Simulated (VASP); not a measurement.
# TiTe (Pm-3m) in VASP: settings compared

TiTe is run at these levels: LDA+U, PBEsol; tasks: single point, relaxation of cell and atoms.

Program: VASP 6.6.1. These are calculated values, not measurements. Logs are shortened: lines on timing, memory, paths and dates and some standing lists are left out, and cuts for length are marked.

### Step 1. The cell of the first run

Symmetry: Pm-3m, No. 221, cubic system. The conventional cell has a = 3.631 Å, b = 3.631 Å, c = 3.631 Å, α = 90.00°, β = 90.00°, γ = 90.00°. Ti (site symmetry m-3m) has 8 Te at 3.14 Å and 6 Ti at 3.63 Å within 4.1 Å. Te (site symmetry m-3m) has 8 Ti at 3.14 Å and 6 Te at 3.63 Å within 4.1 Å.

### Step 2. Single point, LDA+U

File INCAR:

```
ALGO = Normal
EDIFF = 1E-6
ENCUT = 500
GGA = CA
GGA_COMPAT = False
ISIF = 2
ISMEAR = -1
LASPH = True
LCHARG = False
LDAU = True
LDAUJ = 0 0
LDAUL = 2 -1
LDAUPRINT = 1
LDAUTYPE = 2
LDAUU = 3 0
LMAXMIX = 4
LREAL = False
LWAVE = False
NBANDS = 16
NELM = 200
PREC = Accurate
SIGMA = 0.05
```

File KPOINTS:

```
k-points
0
Gamma
  7 7 7
```

File POSCAR:

```
TiTe
1.0
    3.6310931200      0.0000000000      0.0000000000
    0.0000000000      3.6310931200      0.0000000000
    0.0000000000      0.0000000000      3.6310931200
Ti Te
1 1
Direct
    0.0000000000      0.0000000000      0.0000000000
    0.5000000000      0.5000000000      0.5000000000
```

Potentials or basis: VASP PAW LDA potentials, release 64 (Ti_sv, Te).

Started as:

```bash
> cat potpaw_LDA.64/Ti_sv/POTCAR potpaw_LDA.64/Te/POTCAR > POTCAR
> mpirun -np 1 vasp_std > vasp.out
```

OUTCAR:

```text
EDIFF = 1E-6
   ENCUT = 500
   GGA = CA
   ISIF = 2
   ISMEAR = -1
   LASPH = True
   LREAL = False
   NELM = 200
   PREC = Accurate

 ion  position               nearest neighbor table
   1  0.000  0.000  0.000-   2 3.14   2 3.14   2 3.14   2 3.14   2 3.14   2 3.14   2 3.14   2 3.14

   2  0.500  0.500  0.500-   1 3.14   1 3.14   1 3.14   1 3.14   1 3.14   1 3.14   1 3.14   1 3.14

  LATTYP: Found a simple cubic cell.
 ALAT       =     3.6310931200

  Lattice vectors:

 A1 = (   3.6310931200,   0.0000000000,   0.0000000000)
 A2 = (   0.0000000000,   3.6310931200,   0.0000000000)
 A3 = (   0.0000000000,   0.0000000000,   3.6310931200)

Analysis of symmetry for initial positions (statically):
=====================================================================
 Subroutine PRICEL returns:
 Original cell was already a primitive cell.

 Routine SETGRP: Setting up the symmetry group for a
 simple cubic supercell.

 Subroutine GETGRP returns: Found 48 space group operations
 (whereof 48 operations were pure point group operations)
 out of a pool of 48 trial point group operations.

The static configuration has the point symmetry O_h .

Analysis of symmetry for dynamics (positions and initial velocities):
=====================================================================
 Subroutine PRICEL returns:
 Original cell was already a primitive cell.

 Routine SETGRP: Setting up the symmetry group for a
 simple cubic supercell.

 Subroutine GETGRP returns: Found 48 space group operations
 (whereof 48 operations were pure point group operations)
 out of a pool of 48 trial point group operations.

The dynamic configuration has the point symmetry O_h .

 Subroutine INISYM returns: Found 48 space group operations
 (whereof 48 operations are pure point group operations),
 and found     1 'primitive' translations

----------------------------------------------------------------------------------------

                                     Primitive cell

  volume of cell :      47.8754

  direct lattice vectors                    reciprocal lattice vectors
     3.631093120  0.000000000  0.000000000     0.275399161  0.000000000  0.000000000
     0.000000000  3.631093120  0.000000000     0.000000000  0.275399161  0.000000000
     0.000000000  0.000000000  3.631093120     0.000000000  0.000000000  0.275399161

  length of vectors
     3.631093120  3.631093120  3.631093120     0.275399161  0.275399161  0.275399161

  position of ions in fractional coordinates (direct lattice)
     0.000000000  0.000000000  0.000000000
     0.500000000  0.500000000  0.500000000

  ion indices of the primitive-cell ions
   primitive index   ion index
                 1           1
                 2           2

----------------------------------------------------------------------------------------

 KPOINTS: k-points

Automatic generation of k-mesh.
 Grid dimensions read from file:
 generate k-points for:    7    7    7

 Generating k-lattice:

  Cartesian coordinates                     Fractional coordinates (reciprocal lattice)
     0.039342737  0.000000000  0.000000000     0.142857143  0.000000000  0.000000000
     0.000000000  0.039342737  0.000000000     0.000000000  0.142857143  0.000000000
     0.000000000  0.000000000  0.039342737     0.000000000  0.000000000  0.142857143

  Length of vectors
     0.039342737  0.039342737  0.039342737

  Shift w.r.t. Gamma in fractional coordinates (k-lattice)
     0.000000000  0.000000000  0.000000000

 Subroutine IBZKPT returns following result:
 ===========================================

 Found     20 irreducible k-points:

 Following reciprocal coordinates:
            Coordinates               Weight
  0.000000  0.000000  0.000000      1.000000
  0.142857  0.000000  0.000000      6.000000
  0.285714  0.000000  0.000000      6.000000
  0.428571  0.000000  0.000000      6.000000
  0.142857  0.142857  0.000000     12.000000
  0.285714  0.142857  0.000000     24.000000
[... 12 lines left out ...]
  0.428571  0.428571  0.285714     24.000000
  0.428571  0.428571  0.428571      8.000000
   k-points           NKPTS =     20   k-points in BZ     NKDIM =     20   number of bands    NBANDS=     16
   number of dos      NEDOS =    301   number of ions     NIONS =      2
   total plane-waves  NPLWV =  21952
   dimension x,y,z NGX =    28 NGY =   28 NGZ =   28
   dimension x,y,z NGXF=    56 NGYF=   56 NGZF=   56
   ions per type =               1   1
   NGX,Y,Z   is equivalent  to a cutoff of  12.82, 12.82, 12.82 a.u.
   NGXF,Y,Z  is equivalent  to a cutoff of  25.64, 25.64, 25.64 a.u.
 SYSTEM =  unknown system
   PREC   = accura    normal or accurate (medium, high low for compatibility)
   ISTART =      0    job   : 0-new  1-cont  2-samecut
   ICHARG =      2    charge: 1-file 2-atom 10-const
   ISPIN  =      1    spin polarized calculation?
   LNONCOLLINEAR =      F non collinear calculations
   LSORBIT =      F    spin-orbit coupling
   LASPH  =      T    aspherical Exc in radial PAW
   ENCUT  =  500.0 eV  36.75 Ry    6.06 a.u.   6.62  6.62  6.62*2*pi/ulx,y,z
   NELM   =    200;   NELMIN=  2; NELMDL= -5     # of ELM steps
   EDIFF  = 0.1E-05   stopping-criterion for ELM
   LREAL  =      F    real-space projection
   EDIFFG = 0.1E-04   stopping-criterion for IOM
   NSW    =      0    number of steps for IOM
   IBRION =     -1    ionic relax: 0-MD 1-quasi-New 2-CG
   NFREE  =      0    steps in history (QN), initial steepest desc. (CG)
   ISIF   =      2    stress and relaxation
   ISYM   =      2    0-nonsym 1-usesym 2-fastsym
   POTIM  = 0.5000    time-step for ionic-motion
   TEBEG  =    0.0;   TEEND  =   0.0 temperature during run
   PSTRESS=    0.0 pullay stress
   NELECT =      18.0000    total number of electrons
   NUPDOWN=      -1.0000    fix difference up-down
   EMIN   =  10.00;   EMAX   =-10.00  energy-range for DOS
   EFERMI =   0.00;   METHOD = LEGACY
   ISMEAR =    -1;   SIGMA  =   0.05  broadening in eV -4-tet -1-fermi 0-gaus
   EFERMI_NEDOS =   21; number of points for ismear=-14 and -15
   IALGO  =     38    algorithm
   IMIX   =      4    mixing-type and parameters
     AMIX     =   0.40;   BMIX     =  1.00
     AMIX_MAG =   1.60;   BMIX_MAG =  1.00
  volume/ion in A,a.u.               =      23.94       161.54
  Fermi-wavevector in a.u.,A,eV,Ry     =   1.181576  2.232855 18.995387  1.396122
  Thomas-Fermi vector in A             =   2.317847
   LORBIT       =      0    0 simple, 1 ext, 2 COOP (PROOUT), +10 PAW based schemes
 LDA+U is selected, type is set to LDAUTYPE =  2
   angular momentum for each species LDAUL =     2   -1
   U (eV)           for each species LDAUU =   3.0  0.0
   J (eV)           for each species LDAUJ =   0.0  0.0
   GGA     = CA    functional components
   LHFCALC =     F    Hartree Fock is set to
   AEXX    =    0.0000 exact exchange contribution
   IVDW    =     0    specifies the selected vdW correction
   LEPSILON=     F    determine dielectric tensor
   LRPA    =     F    only Hartree local field effects (RPA)
 non-spin polarized calculation
  energy-cutoff  :      500.00
  volume of cell :       47.88
 maximum number of plane-waves:      1235
 NGX is ok and might be reduce to    28
   NGX = 13   NGY = 13   NGZ = 13

atom =   1  type =  1  l = 2

 onsite density matrix

spin component  1

  0.1040  0.0000  0.0000 -0.0000 -0.0000
  0.0000  0.1040  0.0000 -0.0000  0.0000
  0.0000  0.0000  0.2947  0.0000 -0.0000
 -0.0000 -0.0000  0.0000  0.1040 -0.0000
 -0.0000  0.0000 -0.0000 -0.0000  0.2947

spin component  2

  0.1040  0.0000  0.0000 -0.0000 -0.0000
  0.0000  0.1040  0.0000 -0.0000  0.0000
  0.0000  0.0000  0.2947  0.0000 -0.0000
 -0.0000 -0.0000  0.0000  0.1040 -0.0000
 -0.0000  0.0000 -0.0000 -0.0000  0.2947

 occupancies and eigenvectors

  o =  0.1040  v =  1.0000  0.0000  0.0000  0.0000  0.0000  0.0000  0.0000  0.0000  0.0000  0.0000      0.0000  0.0000  0.0000  0.0000  0.0000  0.0000  0.0000  0.0000  0.0000  0.0000
  o =  0.1040  v =  0.0000  0.0000  0.0000  0.0000  0.0000  1.0000  0.0000  0.0000  0.0000  0.0000      0.0000  0.0000  0.0000  0.0000  0.0000  0.0000  0.0000  0.0000  0.0000  0.0000
  o =  0.1040  v =  0.0000 -0.9841  0.0000 -0.1777  0.0000  0.0000  0.0000  0.0000  0.0000  0.0000      0.0000  0.0000  0.0000  0.0000  0.0000  0.0000  0.0000  0.0000  0.0000  0.0000
  o =  0.1040  v =  0.0000  0.0000  0.0000  0.0000  0.0000  0.0000 -0.9841  0.0000 -0.1777  0.0000      0.0000  0.0000  0.0000  0.0000  0.0000  0.0000  0.0000  0.0000  0.0000  0.0000
  o =  0.1040  v =  0.0000 -0.1777 -0.0000  0.9841 -0.0000  0.0000  0.0000  0.0000  0.0000  0.0000      0.0000  0.0000  0.0000  0.0000  0.0000  0.0000  0.0000  0.0000  0.0000  0.0000
  o =  0.1040  v =  0.0000  0.0000  0.0000  0.0000  0.0000  0.0000 -0.1777 -0.0000  0.9841 -0.0000      0.0000  0.0000  0.0000  0.0000  0.0000  0.0000  0.0000  0.0000  0.0000  0.0000
  o =  0.2947  v =  0.0000  0.0000  0.0000  0.0000  0.0000  0.0000 -0.0000 -0.9929  0.0000  0.1193      0.0000  0.0000  0.0000  0.0000  0.0000  0.0000  0.0000  0.0000  0.0000  0.0000
  o =  0.2947  v =  0.0000 -0.0000 -0.9929  0.0000  0.1193  0.0000  0.0000  0.0000  0.0000  0.0000      0.0000  0.0000  0.0000  0.0000  0.0000  0.0000  0.0000  0.0000  0.0000  0.0000
  o =  0.2947  v =  0.0000  0.0000  0.1193  0.0000  0.9929  0.0000  0.0000  0.0000  0.0000  0.0000      0.0000  0.0000  0.0000  0.0000  0.0000  0.0000  0.0000  0.0000  0.0000  0.0000
  o =  0.2947  v =  0.0000  0.0000  0.0000  0.0000  0.0000  0.0000  0.0000  0.1193  0.0000  0.9929      0.0000  0.0000  0.0000  0.0000  0.0000  0.0000  0.0000  0.0000  0.0000  0.0000

 number of electron      17.9999999 magnetization

 Free energy of the ion-electron system (eV)
  ---------------------------------------------------
  ext. energy  EPLUGINS =         0.00000000
  ---------------------------------------------------
  free energy    TOTEN  =       -10.62816472 eV

  energy without entropy =      -10.61572428  energy(sigma->0) =      -10.62194450

 E-fermi :   8.1288     XC(G=0): -10.6554

 val. band max:        8.0572866687   @ k =   0.1429   0.1429   0.1429
 cond. band min:       8.1985266022   @ k =   0.2857   0.2857   0.2857
 fundamental gap:      0.1412399335
 Fermi energy:         8.1287571457

 k-point     1 :       0.0000    0.0000    0.0000
  band No.  band energies     occupation
      1     -49.6304      2.00000
      2     -26.2124      2.00000
      3     -26.2124      2.00000
      4     -26.2124      2.00000
      5      -4.8889      2.00000
      6       6.9636      2.00000
[... 8 lines left out ...]
     15      14.4470      0.00000
     16      14.4470      0.00000

 k-point     2 :       0.1429    0.0000    0.0000
  band No.  band energies     occupation
      1     -49.6300      2.00000
      2     -26.2195      2.00000
      3     -26.2117      2.00000
      4     -26.2117      2.00000
      5      -4.7219      2.00000
      6       5.1351      2.00000
[... 8 lines left out ...]
     15      14.2778      0.00000
     16      15.1789      0.00000

 k-point     3 :       0.2857    0.0000    0.0000
  band No.  band energies     occupation
      1     -49.6290      2.00000
      2     -26.2353      2.00000
      3     -26.2102      2.00000
      4     -26.2102      2.00000
      5      -4.2846      2.00000
      6       3.1464      2.00000
[... 8 lines left out ...]
     15      13.8588      0.00000
     16      16.1794      0.00000

 k-point     4 :       0.4286    0.0000    0.0000
  band No.  band energies     occupation
      1     -49.6282      2.00000
      2     -26.2480      2.00000
      3     -26.2090      2.00000
      4     -26.2090      2.00000
      5      -3.8353      2.00000
      6       1.8605      2.00000
[... 8 lines left out ...]
     15      13.4862      0.00000
     16      14.8112      0.00000
[... 248 lines left out ...]
 k-point    18 :       0.4286    0.2857    0.2857
  band No.  band energies     occupation
      1     -49.6255      2.00000
      2     -26.2422      2.00000
      3     -26.2292      2.00000
      4     -26.2283      2.00000
      5      -2.8933      2.00000
      6       3.1908      2.00000
[... 8 lines left out ...]
     15      12.1599      0.00000
     16      13.4545      0.00000

 k-point    19 :       0.4286    0.4286    0.2857
  band No.  band energies     occupation
      1     -49.6247      2.00000
      2     -26.2407      2.00000
      3     -26.2405      2.00000
      4     -26.2274      2.00000
      5      -2.5415      2.00000
      6       3.5480      2.00000
[... 8 lines left out ...]
     15      12.3667      0.00000
     16      12.6847      0.00000

 k-point    20 :       0.4286    0.4286    0.4286
  band No.  band energies     occupation
      1     -49.6240      2.00000
      2     -26.2393      2.00000
      3     -26.2390      2.00000
      4     -26.2390      2.00000
      5      -2.1505      2.00000
      6       3.6552      2.00000
[... 8 lines left out ...]
     15      11.2862      0.00000
     16      11.4052      0.00000

------------------------ aborting loop because EDIFF is reached ----------------------------------------

  FORCE on cell =-STRESS in cart. coord.  units (eV):
  Direction    XX          YY          ZZ          XY          YZ          ZX
  --------------------------------------------------------------------------------------
  -------------------------------------------------------------------------------------
  Total       -4.2290631     -4.2290631     -4.2290631      0.0000000      0.0000000     -0.0000000
  in kB     -141.5280695   -141.5280695   -141.5280695      0.0000000      0.0000000     -0.0000000
  external PRESSURE =    -141.5280695 kB  Pullay stress =       0.0000000 kB

 VOLUME and BASIS-vectors are now :
 -----------------------------------------------------------------------------
  energy-cutoff  :      500.00
  volume of cell :       47.88
      direct lattice vectors                 reciprocal lattice vectors
     3.631093120  0.000000000  0.000000000     0.275399161  0.000000000  0.000000000
     0.000000000  3.631093120  0.000000000     0.000000000  0.275399161  0.000000000
     0.000000000  0.000000000  3.631093120     0.000000000  0.000000000  0.275399161

 POSITION                                       TOTAL-FORCE (eV/Angst)
 -----------------------------------------------------------------------------------
      0.00000      0.00000      0.00000         0.000000      0.000000      0.000000
      1.81555      1.81555      1.81555         0.000000      0.000000      0.000000
 -----------------------------------------------------------------------------------
    total drift:                               -0.000000      0.000000     -0.000000

  FREE ENERGIE OF THE ION-ELECTRON SYSTEM (eV)
  ---------------------------------------------------
  free  energy   TOTEN  =       -10.6281647225 eV

  energy  without entropy=      -10.6157242772  energy(sigma->0) =      -10.62194450
```

Run time: 10 s. Hardware: 1 thread of Intel Xeon 8481C, shared host; peak memory 0.15 GiB.

Results:

```
Free energy            : -10.6282 eV
Pressure               : -14.2 GPa
Band gap on the k mesh : zero (bands 9 and 10 overlap by 1.80 eV)
```

Eigenvalues of the final occupation matrices:
```
    site  spin  trace               eigenvalues
site 1 d     1   0.90  0.10 0.10 0.10 0.29 0.29
site 1 d     2   0.90  0.10 0.10 0.10 0.29 0.29
```

Caveat: the cell stands under tension; spin-orbit coupling is left out, which moves the levels of the heavy elements; U without spin polarisation on a metal has little footing; the U is typed as a test and isn't derived for this compound.

### Step 3. Relaxation of cell and atoms, PBEsol, target pressure 10 GPa, at which the enthalpy is minimised

File INCAR:

```
SYSTEM = TiTe
PREC = Accurate
ENCUT = 500
EDIFF = 1E-7
ISMEAR = -1
SIGMA = 0.05
LREAL = .False.
LASPH = .True.
NELM = 120
ALGO = Normal
ISIF = 3
LWAVE = .False.
LCHARG = .False.
GGA = PS
IBRION = 2
NSW = 60
EDIFFG = -0.01
PSTRESS = 100.0
GGA_COMPAT = .False.
NELMIN = 4
```

File KPOINTS:

```
Automatic mesh
0
Gamma
  7 7 7
  0 0 0
```

POSCAR is that of step 2.

Potentials or basis: VASP PAW PBE potentials, release 64 (Ti_sv, Te).

Started as:

```bash
> cat potpaw_PBE.64/Ti_sv/POTCAR potpaw_PBE.64/Te/POTCAR > POTCAR
> mpirun -np 1 vasp_std > vasp.out
```

Wall time 2.5 min (1 thread of Intel Xeon 8481C, shared host); peak memory 0.17 GiB.

Results (log left out):

* Free energy: -12.8259 eV
* Relaxed volume: 17.84 Å³/atom
* Relaxed cell: a = 3.292 Å, b = 3.292 Å, c = 3.292 Å, α = 90.00°, β = 90.00°, γ = 90.00°
* Space group after relaxing (to 0.1 Å): Pm-3m (No. 221)
* Energy change on relaxing (the run minimises the enthalpy): -208.4 meV/atom
* Ionic steps: 7
* Pressure after relaxing: 10.0 GPa
* Band gap on the k mesh: zero (bands 9 and 10 overlap by 1.65 eV)

Step by step:
```tsv
step	energy change (eV)	largest force (eV/Å)	pressure (GPa)	volume (Å³)
1	0.0000	0.0000	-14.20	47.88
2	1.7144	0.0000	83.66	26.94
3	-0.4452	0.0000	7.54	36.28
4	-0.4221	0.0000	9.27	35.84
5	-0.4136	0.0000	10.22	35.62
6	-0.4206	0.0000	9.75	35.74
7	-0.4169	0.0000	10.00	35.68
```

Final structure:
```xyz
2
Lattice="3.2920 0.0000 0.0000 0.0000 3.2920 0.0000 0.0000 0.0000 3.2920" Properties=species:S:1:pos:R:3 pbc="T T T"
Ti    0.0000    0.0000    0.0000
Te    1.6460    1.6460    1.6460
```

Levels at points of the mesh, in eV from the Fermi level:
| k point | band 7 | band 8 | band 9 | band 10 | band 11 | band 12 |
| --- | --- | --- | --- | --- | --- | --- |
| (0.00, 0.00, 0.00) | -1.75 | -0.80 | -0.80 | -0.80 | 1.36 | 1.36 |

Caveat: the cell is relaxed towards a set pressure, so the run minimises the enthalpy, not the energy; the volume moved by over 15 % at a fixed basis, so the end points are rough; the PAW data sets were made with another functional, which shifts forces and pressure a little; spin-orbit coupling is left out, which moves the levels of the heavy elements.

The gap in the log of VASP goes by the Fermi energy; the results here count the filled bands.